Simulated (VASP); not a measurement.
# GaN (v_r1.b) in VASP: single point with PBEsol+D3(BJ)

Aim: the single point of GaN (v_r1.b) with PBEsol+D3(BJ).

All numbers are computed with VASP 6.6.1; they aren't measurements. Logs are shortened: lines on timing, memory, paths and dates and some standing lists are left out, and cuts for length are marked.

### Step 1. The cell of the first run

The cell holds a slab with vacuum, 2 atoms: a = 3.180 Å, b = 3.180 Å, c = 21.400 Å, α = 90.00°, β = 90.00°, γ = 120.00°.

### Step 2. Single point, PBEsol+D3(BJ)

INCAR

```
ALGO = Normal ; DIPOL = 0.5 0.5 0.646
EDIFF = 1E-6 ; ENCUT = 520
GGA = PS ; GGA_COMPAT = False
IDIPOL = 3 ; ISIF = 2
ISMEAR = 0 ; IVDW = 12
LASPH = True ; LCHARG = False
LDIPOL = True ; LREAL = False
LWAVE = False ; NBANDS = 16
NELM = 120 ; NELMDL = -8
PREC = Accurate ; SIGMA = 0.04
```

KPOINTS

```
k-points
0
Gamma
  12 12 1
```

POSCAR

```
GaN
1.0
    3.1800180724      0.0000000000      0.0000000000
   -1.5900090362      2.7539764352      0.0000000000
    0.0000000000      0.0000000000     21.4000000000
Ga N
1 1
Direct
    0.0000000000      0.0000000000      0.6452431070
    0.3333333333      0.6666666667      0.6468577800
```

Potentials or basis: VASP PAW PBE potentials, release 64 (Ga_d, N).

Command:

```console
cat potpaw_PBE.64/Ga_d/POTCAR potpaw_PBE.64/N/POTCAR > POTCAR
mpirun -np 1 vasp_std > vasp.out
```

OUTCAR:

```text
EDIFF = 1E-6
   ENCUT = 520
   GGA = PS
   ISIF = 2
   ISMEAR = 0
   IVDW = 12
   LASPH = True
   LREAL = False
   NELM = 120
   NELMDL = -8
   PREC = Accurate
 IVDW          = 12

 ion  position               nearest neighbor table
   1  0.000  0.000  0.645-   2 1.84   2 1.84   2 1.84
   2  0.333  0.667  0.647-   1 1.84   1 1.84   1 1.84

  LATTYP: Found a hexagonal cell.
 ALAT       =     3.1800180724
 C/A-ratio  =     6.7295215036

  Lattice vectors:

 A1 = (   3.1800180724,   0.0000000000,   0.0000000000)
 A2 = (  -1.5900090362,   2.7539764352,   0.0000000000)
 A3 = (   0.0000000000,   0.0000000000,  21.4000000000)

Analysis of symmetry for initial positions (statically):
=====================================================================
 Subroutine PRICEL returns:
 Original cell was already a primitive cell.

 Routine SETGRP: Setting up the symmetry group for a
 hexagonal supercell.

 Subroutine GETGRP returns: Found  6 space group operations
 (whereof  6 operations were pure point group operations)
 out of a pool of 24 trial point group operations.

The static configuration has the point symmetry C_3v.

Analysis of symmetry for dynamics (positions and initial velocities):
=====================================================================
 Subroutine PRICEL returns:
 Original cell was already a primitive cell.

 Routine SETGRP: Setting up the symmetry group for a
 hexagonal supercell.

 Subroutine GETGRP returns: Found  6 space group operations
 (whereof  6 operations were pure point group operations)
 out of a pool of 24 trial point group operations.

The dynamic configuration has the point symmetry C_3v.

 Subroutine INISYM returns: Found  6 space group operations
 (whereof  6 operations are pure point group operations),
 and found     1 'primitive' translations

----------------------------------------------------------------------------------------

                                     Primitive cell

  volume of cell :     187.4147

  direct lattice vectors                    reciprocal lattice vectors
     3.180018072  0.000000000  0.000000000     0.314463622  0.181555657  0.000000000
    -1.590009036  2.753976435  0.000000000     0.000000000  0.363111313  0.000000000
     0.000000000  0.000000000 21.400000000     0.000000000  0.000000000  0.046728972

  length of vectors
     3.180018072  3.180018072 21.400000000     0.363111313  0.363111313  0.046728972

  position of ions in fractional coordinates (direct lattice)
     0.000000000  0.000000000  0.645243107
     0.333333333  0.666666667  0.646857780

  ion indices of the primitive-cell ions
   primitive index   ion index
                 1           1
                 2           2

----------------------------------------------------------------------------------------

 KPOINTS: k-points

Automatic generation of k-mesh.
 Grid dimensions read from file:
 generate k-points for:   12   12    1

 Generating k-lattice:

  Cartesian coordinates                     Fractional coordinates (reciprocal lattice)
     0.026205302  0.015129638  0.000000000     0.083333333  0.000000000  0.000000000
     0.000000000  0.030259276  0.000000000     0.000000000  0.083333333  0.000000000
     0.000000000  0.000000000  0.046728972     0.000000000  0.000000000  1.000000000

  Length of vectors
     0.030259276  0.030259276  0.046728972

  Shift w.r.t. Gamma in fractional coordinates (k-lattice)
     0.000000000  0.000000000  0.000000000

 Subroutine IBZKPT returns following result:
 ===========================================

 Found     19 irreducible k-points:

 Following reciprocal coordinates:
            Coordinates               Weight
  0.000000  0.000000  0.000000      1.000000
  0.083333  0.000000  0.000000      6.000000
  0.166667  0.000000  0.000000      6.000000
  0.250000 -0.000000  0.000000      6.000000
  0.333333  0.000000  0.000000      6.000000
  0.416667 -0.000000  0.000000      6.000000
[... 11 lines left out ...]
  0.333333  0.250000  0.000000     12.000000
  0.333333  0.333333  0.000000      2.000000
   k-points           NKPTS =     19   k-points in BZ     NKDIM =     19   number of bands    NBANDS=     16
   number of dos      NEDOS =    301   number of ions     NIONS =      2
   total plane-waves  NPLWV =  92160
   dimension x,y,z NGX =    24 NGY =   24 NGZ =  160
   dimension x,y,z NGXF=    48 NGYF=   48 NGZF=  320
   ions per type =               1   1
   NGX,Y,Z   is equivalent  to a cutoff of  12.55, 12.55, 12.43 a.u.
   NGXF,Y,Z  is equivalent  to a cutoff of  25.09, 25.09, 24.86 a.u.
 SYSTEM =  unknown system
   PREC   = accura    normal or accurate (medium, high low for compatibility)
   ISTART =      0    job   : 0-new  1-cont  2-samecut
   ICHARG =      2    charge: 1-file 2-atom 10-const
   ISPIN  =      1    spin polarized calculation?
   LNONCOLLINEAR =      F non collinear calculations
   LSORBIT =      F    spin-orbit coupling
   LASPH  =      T    aspherical Exc in radial PAW
   ENCUT  =  520.0 eV  38.22 Ry    6.18 a.u.   5.91  5.91 39.79*2*pi/ulx,y,z
   NELM   =    120;   NELMIN=  2; NELMDL= -8     # of ELM steps
   EDIFF  = 0.1E-05   stopping-criterion for ELM
   LREAL  =      F    real-space projection
   EDIFFG = 0.1E-04   stopping-criterion for IOM
   NSW    =      0    number of steps for IOM
   IBRION =     -1    ionic relax: 0-MD 1-quasi-New 2-CG
   NFREE  =      0    steps in history (QN), initial steepest desc. (CG)
   ISIF   =      2    stress and relaxation
   ISYM   =      2    0-nonsym 1-usesym 2-fastsym
   POTIM  = 0.5000    time-step for ionic-motion
   TEBEG  =    0.0;   TEEND  =   0.0 temperature during run
   PSTRESS=    0.0 pullay stress
   NELECT =      18.0000    total number of electrons
   NUPDOWN=      -1.0000    fix difference up-down
   EMIN   =  10.00;   EMAX   =-10.00  energy-range for DOS
   EFERMI =   0.00;   METHOD = LEGACY
   ISMEAR =     0;   SIGMA  =   0.04  broadening in eV -4-tet -1-fermi 0-gaus
   EFERMI_NEDOS =   21; number of points for ismear=-14 and -15
   IALGO  =     38    algorithm
   IMIX   =      4    mixing-type and parameters
     AMIX     =   0.40;   BMIX     =  1.00
     AMIX_MAG =   1.60;   BMIX_MAG =  1.00
  volume/ion in A,a.u.               =      93.71       632.37
  Fermi-wavevector in a.u.,A,eV,Ry     =   0.749718  1.416761  7.647518  0.562077
  Thomas-Fermi vector in A             =   1.846302
   LORBIT       =      0    0 simple, 1 ext, 2 COOP (PROOUT), +10 PAW based schemes
   GGA     = PS    functional components
   LHFCALC =     F    Hartree Fock is set to
   AEXX    =    0.0000 exact exchange contribution
   IVDW    =    12    specifies the selected vdW correction
   LEPSILON=     F    determine dielectric tensor
   LRPA    =     F    only Hartree local field effects (RPA)
 non-spin polarized calculation
 Gauss-broadening in eV      SIGMA  =   0.04
  energy-cutoff  :      520.00
  volume of cell :      187.41
 maximum number of plane-waves:      5079
 NGX is ok and might be reduce to    24
   NGX = 11   NGY = 11   NGZ = 79

 dipolmoment           0.000000      0.000000     -0.000001 electrons x Angstroem

 number of electron      18.0000001 magnetization

 dipolmoment           0.000000      0.000000      0.010004 electrons x Angstroem

 Free energy of the ion-electron system (eV)
  ---------------------------------------------------
  ext. energy  EPLUGINS =         0.00000000
  ---------------------------------------------------
  free energy    TOTEN  =       -12.25305677 eV

  energy without entropy =      -12.25305677  energy(sigma->0) =      -12.25305677

 E-fermi :  -3.9609     XC(G=0):  -2.0806

 val. band max:       -4.1465857727   @ k =   0.3333   0.3333   0.0000
 cond. band min:      -1.7986374670   @ k =   0.0000   0.0000   0.0000
 fundamental gap:      2.3479483057
 Fermi energy:        -3.9608814950

 k-point     1 :       0.0000    0.0000    0.0000
  band No.  band energies     occupation
      1     -19.5127      2.00000
      2     -17.4597      2.00000
      3     -17.4597      2.00000
      4     -17.1661      2.00000
      5     -17.1661      2.00000
      6     -16.5073      2.00000
[... 8 lines left out ...]
     15       2.9912      0.00000
     16       3.3409      0.00000

 k-point     2 :       0.0833    0.0000    0.0000
  band No.  band energies     occupation
      1     -19.4554      2.00000
      2     -17.4623      2.00000
      3     -17.4383      2.00000
      4     -17.1757      2.00000
      5     -17.1675      2.00000
      6     -16.4719      2.00000
[... 8 lines left out ...]
     15       3.1488      0.00000
     16       3.4097      0.00000

 k-point     3 :       0.1667    0.0000    0.0000
  band No.  band energies     occupation
      1     -19.3025      2.00000
      2     -17.4620      2.00000
      3     -17.3790      2.00000
      4     -17.2014      2.00000
      5     -17.1711      2.00000
      6     -16.3598      2.00000
[... 8 lines left out ...]
     15       3.5764      0.00000
     16       3.6204      0.00000

 k-point     4 :       0.2500   -0.0000    0.0000
  band No.  band energies     occupation
      1     -19.1084      2.00000
      2     -17.4431      2.00000
      3     -17.2958      2.00000
      4     -17.2356      2.00000
      5     -17.1759      2.00000
      6     -16.1525      2.00000
[... 8 lines left out ...]
     15       3.9655      0.00000
     16       4.1311      0.00000

 k-point     5 :       0.3333    0.0000    0.0000
  band No.  band energies     occupation
      1     -18.9416      2.00000
      2     -17.4025      2.00000
      3     -17.2687      2.00000
      4     -17.2116      2.00000
      5     -17.1787      2.00000
      6     -15.8392      2.00000
[... 8 lines left out ...]
     15       4.5984      0.00000
     16       4.6804      0.00000

 k-point     6 :       0.4167   -0.0000    0.0000
  band No.  band energies     occupation
      1     -18.8423      2.00000
      2     -17.3617      2.00000
      3     -17.2921      2.00000
      4     -17.1877      2.00000
      5     -17.1411      2.00000
      6     -15.4896      2.00000
[... 8 lines left out ...]
     15       5.4220      0.00000
     16       5.5796      0.00000

 k-point     7 :       0.5000   -0.0000    0.0000
  band No.  band energies     occupation
      1     -18.8113      2.00000
      2     -17.3454      2.00000
      3     -17.3001      2.00000
      4     -17.1883      2.00000
      5     -17.1174      2.00000
      6     -15.3193      2.00000
[... 8 lines left out ...]
     15       6.1374      0.00000
     16       6.2883      0.00000

 k-point     8 :       0.0833    0.0833    0.0000
  band No.  band energies     occupation
      1     -19.3501      2.00000
      2     -17.4654      2.00000
      3     -17.3962      2.00000
      4     -17.1929      2.00000
      5     -17.1704      2.00000
      6     -16.3979      2.00000
[... 8 lines left out ...]
     15       3.4541      0.00000
     16       3.5448      0.00000

 k-point     9 :       0.1667    0.0833    0.0000
  band No.  band energies     occupation
      1     -19.1762      2.00000
      2     -17.4601      2.00000
      3     -17.3218      2.00000
      4     -17.2218      2.00000
      5     -17.1756      2.00000
      6     -16.2359      2.00000
[... 8 lines left out ...]
     15       3.8172      0.00000
     16       4.0147      0.00000
[... 77 lines left out ...]
 k-point    14 :       0.2500    0.1667    0.0000
  band No.  band energies     occupation
      1     -18.8767      2.00000
      2     -17.4267      2.00000
      3     -17.2703      2.00000
      4     -17.1976      2.00000
      5     -17.1719      2.00000
      6     -15.6648      2.00000
[... 8 lines left out ...]
     15       4.8066      0.00000
     16       4.9983      0.00000

 k-point    15 :       0.3333    0.1667    0.0000
  band No.  band energies     occupation
      1     -18.7903      2.00000
      2     -17.3955      2.00000
      3     -17.2865      2.00000
      4     -17.2027      2.00000
      5     -17.1341      2.00000
      6     -15.3070      2.00000
[... 8 lines left out ...]
     15       5.6866      0.00000
     16       5.8001      0.00000

 k-point    16 :       0.4167    0.1667    0.0000
  band No.  band energies     occupation
      1     -18.7624      2.00000
      2     -17.3810      2.00000
      3     -17.2923      2.00000
      4     -17.2052      2.00000
      5     -17.1218      2.00000
      6     -15.1403      2.00000
[... 8 lines left out ...]
     15       6.5306      0.00000
     16       6.6510      0.00000

 k-point    17 :       0.2500    0.2500    0.0000
  band No.  band energies     occupation
      1     -18.7830      2.00000
      2     -17.4137      2.00000
      3     -17.2805      2.00000
      4     -17.2087      2.00000
      5     -17.1383      2.00000
      6     -15.3032      2.00000
[... 8 lines left out ...]
     15       5.5621      0.00000
     16       5.6943      0.00000

 k-point    18 :       0.3333    0.2500    0.0000
  band No.  band energies     occupation
      1     -18.7337      2.00000
      2     -17.4005      2.00000
      3     -17.2846      2.00000
      4     -17.2179      2.00000
      5     -17.1261      2.00000
      6     -15.0337      2.00000
[... 8 lines left out ...]
     15       6.4854      0.00000
     16       6.5732      0.00000

 k-point    19 :       0.3333    0.3333    0.0000
  band No.  band energies     occupation
      1     -18.7127      2.00000
      2     -17.4021      2.00000
      3     -17.2818      2.00000
      4     -17.2256      2.00000
      5     -17.1260      2.00000
      6     -14.9217      2.00000
[... 8 lines left out ...]
     15       7.2877      0.00000
     16       7.5909      0.00000

------------------------ aborting loop because EDIFF is reached ----------------------------------------

 vacuum level on the upper side and lower side of the slab       (xc-potential included)         0.004        -0.199

 Edisp (eV)   -0.13102

 E8    (eV) :    -0.0855

  FORCE on cell =-STRESS in cart. coord.  units (eV):
  Direction    XX          YY          ZZ          XY          YZ          ZX
  --------------------------------------------------------------------------------------
  -------------------------------------------------------------------------------------
  Total      -0.16651    -0.16651    -0.01934     0.00000     0.00000    -0.00000
  in kB      -1.42349    -1.42349    -0.16534     0.00000     0.00000    -0.00000
  external pressure =       -1.00 kB  Pullay stress =        0.00 kB

 VOLUME and BASIS-vectors are now :
 -----------------------------------------------------------------------------
  energy-cutoff  :      520.00
  volume of cell :      187.41
      direct lattice vectors                 reciprocal lattice vectors
     3.180018072  0.000000000  0.000000000     0.314463622  0.181555657  0.000000000
    -1.590009036  2.753976435  0.000000000     0.000000000  0.363111313  0.000000000
     0.000000000  0.000000000 21.400000000     0.000000000  0.000000000  0.046728972

 POSITION                                       TOTAL-FORCE (eV/Angst)
 -----------------------------------------------------------------------------------
      0.00000      0.00000     13.80820        -0.000000      0.000000      0.131287
     -0.00000      1.83598     13.84276         0.000000     -0.000000     -0.131287
 -----------------------------------------------------------------------------------
    total drift:                                0.000006     -0.000002     -0.000075

  FREE ENERGIE OF THE ION-ELECTRON SYSTEM (eV)
  ---------------------------------------------------
  free  energy   TOTEN  =       -12.3840747996 eV

  energy  without entropy=      -12.3840747996  energy(sigma->0) =      -12.38407480

 vacuum level on the upper side and lower side of the slab         1.234         1.026
```

It took 65 s on 1 thread of Intel Xeon Platinum 8488C (Sapphire Rapids), shared host; peak memory 0.31 GiB.

Results:

- Free energy: -12.3841 eV
- Largest force: 0.131 eV/Å
- Band gap on the k mesh: 2.35 eV, indirect (least direct gap 2.59 eV)
- Dispersion energy per atom: -0.066 eV

Forces in eV/Å, atoms in the order of the input:
```
Ga   0.000  0.000  0.131
N    0.000  0.000 -0.131
```

Caveat: the PAW data sets were made with another functional, which shifts forces and pressure a little.
